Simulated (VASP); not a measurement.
# WSe2 in VASP: single point with PBE+D3(BJ)

Aim: the single point of WSe2 with PBE+D3(BJ).

Program: VASP 6.6.1. These are calculated values, not measurements. Logs are shortened: lines on timing, memory, paths and dates and some standing lists are left out, and cuts for length are marked.

### 1 The cell of the first run

The cell holds a slab with vacuum, 6 atoms: a = 3.285 Å, b = 3.285 Å, c = 24.239 Å, α = 90.00°, β = 90.00°, γ = 120.00°.

### 2 Single point, PBE+D3(BJ) (layers slid over each other)

INCAR

```
PREC     = Accurate       # precision mode
ENCUT    = 520            # plane-wave cutoff, eV
EDIFF    = 1E-7           # SCF threshold, eV
ISMEAR   = 0              # smearing method
SIGMA    = 0.05           # smearing width, eV
LREAL    = False          # projectors in reciprocal space
LASPH    = True           # aspherical terms in the spheres
NELM     = 80             # most SCF steps
ALGO     = Normal         # electronic algorithm
ISIF     = 2              # what is computed and relaxed
LWAVE    = False          # write WAVECAR
LCHARG   = False          # write CHGCAR
LDIPOL   = True         
IDIPOL   = 3            
DIPOL    = 0.5 0.5 0.390
GGA      = PE             # functional
IVDW     = 12             # dispersion correction
NBANDS   = 35             # bands
```

KPOINTS

```
Automatic mesh
0
Gamma
  9 9 1
```

POSCAR

```
WSe2
1.0
    3.2854926209      0.0000000000      0.0000000000
   -1.6427463104      2.8453200736      0.0000000000
    0.0000000000      0.0000000000     24.2386466044
Se W
4 2
Direct
    0.3333333333      0.6666666667      0.1856539300
    0.3333333333      0.6666666667      0.3246601772
    0.5000000000      1.3333333333      0.4550304925
    0.5000000000      1.3333333333      0.5940367397
    0.6666666667      0.3333333333      0.2551570536
    0.8333333333      1.0000000000      0.5245336161
```

Potentials or basis: VASP PAW PBE potentials, release 64 (Se, W_sv).

On the command line:

```console
cat potpaw_PBE.64/Se/POTCAR potpaw_PBE.64/W_sv/POTCAR > POTCAR
mpirun -np 1 vasp_std > vasp.out
```

OUTCAR:

```text
PREC = Accurate
   ENCUT = 520
   EDIFF = 1E-7
   ISMEAR = 0
   LREAL = False
   LASPH = True
   NELM = 80
   ISIF = 2
   GGA = PE
   IVDW = 12
 IVDW          = 12

 ion  position               nearest neighbor table
   1  0.333  0.667  0.186-   5 2.54   5 2.54   5 2.54
   2  0.333  0.667  0.325-   5 2.54   5 2.54   5 2.54
   3  0.500  0.333  0.455-   6 2.54   6 2.54   6 2.54
   4  0.500  0.333  0.594-   6 2.54   6 2.54   6 2.54
   5  0.667  0.333  0.255-   1 2.54   2 2.54   1 2.54   2 2.54   1 2.54   2 2.54
   6  0.833  0.000  0.525-   3 2.54   4 2.54   3 2.54   4 2.54   3 2.54   4 2.54

  LATTYP: Found a hexagonal cell.
 ALAT       =     3.2854926209
 C/A-ratio  =     7.3774771096

  Lattice vectors:

 A1 = (   3.2854926209,   0.0000000000,   0.0000000000)
 A2 = (  -1.6427463104,   2.8453200736,   0.0000000000)
 A3 = (   0.0000000000,   0.0000000000,  24.2386466044)

Analysis of symmetry for initial positions (statically):
=====================================================================
 Subroutine PRICEL returns:
 Original cell was already a primitive cell.

 Routine SETGRP: Setting up the symmetry group for a
 hexagonal supercell.

 Subroutine GETGRP returns: Found  1 space group operations
 (whereof  1 operations were pure point group operations)
 out of a pool of 24 trial point group operations.

The static configuration has the point symmetry C_1 .

Analysis of symmetry for dynamics (positions and initial velocities):
=====================================================================
 Subroutine PRICEL returns:
 Original cell was already a primitive cell.

 Routine SETGRP: Setting up the symmetry group for a
 hexagonal supercell.

 Subroutine GETGRP returns: Found  1 space group operations
 (whereof  1 operations were pure point group operations)
 out of a pool of 24 trial point group operations.

The dynamic configuration has the point symmetry C_1 .

 Subroutine INISYM returns: Found  1 space group operations
 (whereof  1 operations are pure point group operations),
 and found     1 'primitive' translations

----------------------------------------------------------------------------------------

                                     Primitive cell

  volume of cell :     226.5896

  direct lattice vectors                    reciprocal lattice vectors
     3.285492621  0.000000000  0.000000000     0.304368360  0.175727154  0.000000000
    -1.642746310  2.845320074  0.000000000     0.000000000  0.351454309  0.000000000
     0.000000000  0.000000000 24.238646604     0.000000000  0.000000000  0.041256429

  length of vectors
     3.285492621  3.285492621 24.238646604     0.351454309  0.351454309  0.041256429

  position of ions in fractional coordinates (direct lattice)
     0.333333333  0.666666667  0.185653930
     0.333333333  0.666666667  0.324660177
     0.500000000  0.333333333  0.455030493
     0.500000000  0.333333333  0.594036740
     0.666666667  0.333333333  0.255157054
     0.833333333  0.000000000  0.524533616

  ion indices of the primitive-cell ions
   primitive index   ion index
                 1           1
                 2           2
                 3           3
                 4           4
                 5           5
                 6           6

----------------------------------------------------------------------------------------

 KPOINTS: Automatic mesh

Automatic generation of k-mesh.
 Grid dimensions read from file:
 generate k-points for:    9    9    1

 Generating k-lattice:

  Cartesian coordinates                     Fractional coordinates (reciprocal lattice)
     0.033818707  0.019525239  0.000000000     0.111111111  0.000000000  0.000000000
     0.000000000  0.039050479  0.000000000     0.000000000  0.111111111  0.000000000
     0.000000000  0.000000000  0.041256429     0.000000000  0.000000000  1.000000000

  Length of vectors
     0.039050479  0.039050479  0.041256429

  Shift w.r.t. Gamma in fractional coordinates (k-lattice)
     0.000000000  0.000000000  0.000000000

 Subroutine IBZKPT returns following result:
 ===========================================

 Found     41 irreducible k-points:

 Following reciprocal coordinates:
            Coordinates               Weight
  0.000000  0.000000  0.000000      1.000000
  0.111111  0.000000  0.000000      2.000000
  0.000000  0.111111  0.000000      2.000000
 -0.111111  0.111111  0.000000      2.000000
  0.222222  0.000000  0.000000      2.000000
  0.000000  0.222222  0.000000      2.000000
[... 16 lines left out ...]
  0.333333  0.111111  0.000000      2.000000
 -0.111111  0.444444  0.000000      2.000000
 [... further k-points ...]
   k-points           NKPTS =     41   k-points in BZ     NKDIM =     41   number of bands    NBANDS=     35
   number of dos      NEDOS =    301   number of ions     NIONS =      6
   total plane-waves  NPLWV = 103680
   dimension x,y,z NGX =    24 NGY =   24 NGZ =  180
   dimension x,y,z NGXF=    48 NGYF=   48 NGZF=  360
   ions per type =               4   2
   NGX,Y,Z   is equivalent  to a cutoff of  12.14, 12.14, 12.35 a.u.
   NGXF,Y,Z  is equivalent  to a cutoff of  24.29, 24.29, 24.69 a.u.
 SYSTEM =  unknown system
   PREC   = accura    normal or accurate (medium, high low for compatibility)
   ISTART =      0    job   : 0-new  1-cont  2-samecut
   ICHARG =      2    charge: 1-file 2-atom 10-const
   ISPIN  =      1    spin polarized calculation?
   LNONCOLLINEAR =      F non collinear calculations
   LSORBIT =      F    spin-orbit coupling
   LASPH  =      T    aspherical Exc in radial PAW
   ENCUT  =  520.0 eV  38.22 Ry    6.18 a.u.   6.11  6.11 45.07*2*pi/ulx,y,z
   NELM   =     80;   NELMIN=  2; NELMDL= -5     # of ELM steps
   EDIFF  = 0.1E-06   stopping-criterion for ELM
   LREAL  =      F    real-space projection
   EDIFFG = 0.1E-05   stopping-criterion for IOM
   NSW    =      0    number of steps for IOM
   IBRION =     -1    ionic relax: 0-MD 1-quasi-New 2-CG
   NFREE  =      0    steps in history (QN), initial steepest desc. (CG)
   ISIF   =      2    stress and relaxation
   ISYM   =      2    0-nonsym 1-usesym 2-fastsym
   POTIM  = 0.5000    time-step for ionic-motion
   TEBEG  =    0.0;   TEEND  =   0.0 temperature during run
   PSTRESS=    0.0 pullay stress
   NELECT =      52.0000    total number of electrons
   NUPDOWN=      -1.0000    fix difference up-down
   EMIN   =  10.00;   EMAX   =-10.00  energy-range for DOS
   EFERMI =   0.00;   METHOD = LEGACY
   ISMEAR =     0;   SIGMA  =   0.05  broadening in eV -4-tet -1-fermi 0-gaus
   EFERMI_NEDOS =   21; number of points for ismear=-14 and -15
   IALGO  =     38    algorithm
   IMIX   =      4    mixing-type and parameters
     AMIX     =   0.40;   BMIX     =  1.00
     AMIX_MAG =   1.60;   BMIX_MAG =  1.00
  volume/ion in A,a.u.               =      37.76       254.85
  Fermi-wavevector in a.u.,A,eV,Ry     =   1.002296  1.894065 13.668373  1.004597
  Thomas-Fermi vector in A             =   2.134774
   LORBIT       =      0    0 simple, 1 ext, 2 COOP (PROOUT), +10 PAW based schemes
   GGA     = PE    functional components
   LHFCALC =     F    Hartree Fock is set to
   AEXX    =    0.0000 exact exchange contribution
   IVDW    =    12    specifies the selected vdW correction
   LEPSILON=     F    determine dielectric tensor
   LRPA    =     F    only Hartree local field effects (RPA)
 non-spin polarized calculation
 Gauss-broadening in eV      SIGMA  =   0.05
  energy-cutoff  :      520.00
  volume of cell :      226.59
 maximum number of plane-waves:      6144
   NGX = 13   NGY = 13   NGZ = 91

 dipolmoment           0.000000      0.000000     -0.000001 electrons x Angstroem

 number of electron      51.9999988 magnetization

 dipolmoment           0.000000      0.000000      0.001932 electrons x Angstroem

 Free energy of the ion-electron system (eV)
  ---------------------------------------------------
  ext. energy  EPLUGINS =         0.00000000
  ---------------------------------------------------
  free energy    TOTEN  =       -43.15770464 eV

  energy without entropy =      -43.15770464  energy(sigma->0) =      -43.15770464

 E-fermi :   1.4059     XC(G=0):  -6.2107

 val. band max:        0.9450158807   @ k =   0.0000   0.0000   0.0000
 cond. band min:       2.3909274552   @ k =   0.2222   0.1111   0.0000
 fundamental gap:      1.4459115745
 Fermi energy:         1.4059030341

 k-point     1 :       0.0000    0.0000    0.0000
  band No.  band energies     occupation
      1     -73.1959      2.00000
      2     -73.1609      2.00000
      3     -37.4433      2.00000
      4     -37.4077      2.00000
      5     -37.3078      2.00000
      6     -37.3066      2.00000
[... 27 lines left out ...]
     34       4.0687      0.00000
     35       5.2091      0.00000

 k-point     2 :       0.1111    0.0000    0.0000
  band No.  band energies     occupation
      1     -73.1947      2.00000
      2     -73.1597      2.00000
      3     -37.4380      2.00000
      4     -37.4025      2.00000
      5     -37.3346      2.00000
      6     -37.3141      2.00000
[... 27 lines left out ...]
     34       4.2024      0.00000
     35       5.6163      0.00000

 k-point     3 :       0.0000    0.1111    0.0000
  band No.  band energies     occupation
      1     -73.1947      2.00000
      2     -73.1597      2.00000
      3     -37.4380      2.00000
      4     -37.4025      2.00000
      5     -37.3348      2.00000
      6     -37.3139      2.00000
[... 27 lines left out ...]
     34       4.1706      0.00000
     35       5.6189      0.00000
[... 723 lines left out ...]
 k-point    23 :       0.3333    0.1111    0.0000
  band No.  band energies     occupation
      1     -73.1863      2.00000
      2     -73.1513      2.00000
      3     -37.5080      2.00000
      4     -37.4741      2.00000
      5     -37.4018      2.00000
      6     -37.3721      2.00000
[... 27 lines left out ...]
     34       5.2399      0.00000
     35       6.3101      0.00000

 k-point    24 :      -0.1111    0.4444    0.0000
  band No.  band energies     occupation
      1     -73.1863      2.00000
      2     -73.1513      2.00000
      3     -37.5085      2.00000
      4     -37.4741      2.00000
      5     -37.4018      2.00000
      6     -37.3716      2.00000
[... 27 lines left out ...]
     34       5.2269      0.00000
     35       6.3507      0.00000

 [... further k-points ...]

------------------------ aborting loop because EDIFF is reached ----------------------------------------

 vacuum level on the upper side and lower side of the slab       (xc-potential included)        -0.064        -0.100

 Edisp (eV)   -2.39176

 E8    (eV) :    -1.0994

  FORCE on cell =-STRESS in cart. coord.  units (eV):
  Direction    XX          YY          ZZ          XY          YZ          ZX
  --------------------------------------------------------------------------------------
  -------------------------------------------------------------------------------------
  Total       0.03523     0.07029     0.09904    -0.10700    -0.14676     0.24828
  in kB       0.24908     0.49702     0.70028    -0.75661    -1.03771     1.75557
  external pressure =        0.48 kB  Pullay stress =        0.00 kB

 VOLUME and BASIS-vectors are now :
 -----------------------------------------------------------------------------
  energy-cutoff  :      520.00
  volume of cell :      226.59
      direct lattice vectors                 reciprocal lattice vectors
     3.285492621  0.000000000  0.000000000     0.304368360  0.175727154  0.000000000
    -1.642746310  2.845320074  0.000000000     0.000000000  0.351454309  0.000000000
     0.000000000  0.000000000 24.238646604     0.000000000  0.000000000  0.041256429

 POSITION                                       TOTAL-FORCE (eV/Angst)
 -----------------------------------------------------------------------------------
     -0.00000      1.89688      4.50000         0.004025      0.000164     -0.033615
     -0.00000      1.89688      7.86932        -0.054909      0.031377      0.018613
      1.09516      0.94844     11.02932         0.050764     -0.032770     -0.006108
      1.09516      0.94844     14.39865         0.002561      0.000974      0.039502
      1.64275      0.94844      6.18466        -0.014725      0.007653      0.017855
      2.73791      0.00000     12.71398         0.012284     -0.007399     -0.036246
 -----------------------------------------------------------------------------------
    total drift:                                0.000168      0.000018     -0.000574

  FREE ENERGIE OF THE ION-ELECTRON SYSTEM (eV)
  ---------------------------------------------------
  free  energy   TOTEN  =       -45.5494667421 eV

  energy  without entropy=      -45.5494667421  energy(sigma->0) =      -45.54946674

 vacuum level on the upper side and lower side of the slab         5.877         5.840
```

Run time: 6.8 min. Hardware: 1 thread of Intel Xeon Platinum 8375C at 2.90GHz (Ice Lake), shared host; peak memory 0.48 GiB.

What came out:

```
Free energy                : -45.5495 eV
Largest force              : 0.066 eV/Å
Band gap on the k mesh     : 1.45 eV (least direct gap 1.63 eV)
Dispersion energy per atom : -0.399 eV
```

Forces in eV/Å, atoms in the order of the input:
```
Se   0.004  0.000 -0.034
Se  -0.055  0.031  0.019
Se   0.051 -0.033 -0.006
Se   0.003  0.001  0.040
W   -0.015  0.008  0.018
W    0.012 -0.007 -0.036
```

Caveat: the cell differs from its parent crystal (layers slid over each other); spin-orbit coupling is left out, which moves the levels of the heavy elements.
